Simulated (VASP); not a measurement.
Wanted: the native input for a VASP 6.6.1 run.

```
Task                   : relaxation of cell and atoms
Functional             : PBE
Potentials or basis    : VASP PAW PBE potentials, release 64 (Ga_d, Sb)
Cutoff                 : 500 eV
k mesh                 : 4 × 4 × 4
Occupations            : gaussian, width 0.01 eV
Spin                   : no spin polarisation
Dipole correction      : no
Further INCAR settings : ALGO = Normal; EDIFF = 1e-07; IBRION = 2; EDIFFG = -0.02; NSW = 60; ISIF = 3
```

The structure of GaSb3 lies in POSCAR:

```
GaSb3
1.0
    4.7000000000      0.0000000000      0.0000000000
    0.0000000000      4.7000000000      0.0000000000
    0.0000000000      0.0000000000      4.7000000000
Ga Sb
1 3
Direct
    0.0000000000      0.0000000000      0.0000000000
    0.0000000000      0.5000000000      0.5000000000
    0.5000000000      0.0000000000      0.5000000000
    0.5000000000      0.5000000000      0.0000000000
```

One way to write it, as run:

INCAR

```
PREC = Accurate ; ENCUT = 500
EDIFF = 1E-7 ; ISMEAR = 0
SIGMA = 0.01 ; LREAL = False
LASPH = True ; NELM = 120
ALGO = Normal ; ISIF = 3
LWAVE = False ; LCHARG = False
GGA = PE ; IBRION = 2
NSW = 60 ; EDIFFG = -0.02
GGA_COMPAT = False ; NELMIN = 4
```

KPOINTS

```
Automatic mesh
0
Gamma
  4 4 4
```

Potentials or basis: VASP PAW PBE potentials, release 64 (Ga_d, Sb).

Launch:

```sh
$ cat potpaw_PBE.64/Ga_d/POTCAR potpaw_PBE.64/Sb/POTCAR > POTCAR
$ mpirun -np 1 vasp_std > vasp.out
```

It gave:

| Item | Value |
| --- | --- |
| Relaxed volume | 26.35 Å³/atom |
| Relaxed cell | a = 4.724 Å, b = 4.724 Å, c = 4.724 Å, α = 90.00°, β = 90.00°, γ = 90.00° |
| Space group after relaxing (to 0.1 Å) | Pm-3m (No. 221) |
| Energy gained by relaxing | 1.1 meV/atom |
| Ionic steps | 3 |
| Pressure after relaxing | 0.0 GPa |
| Band gap on the k mesh | zero (bands 14 and 15 overlap by 4.88 eV) |

Caveat: spin-orbit coupling is left out, which moves the levels of the heavy elements.

It took 45 s on 1 thread of Intel Xeon 8481C (shared host), peak memory 0.22 GiB.
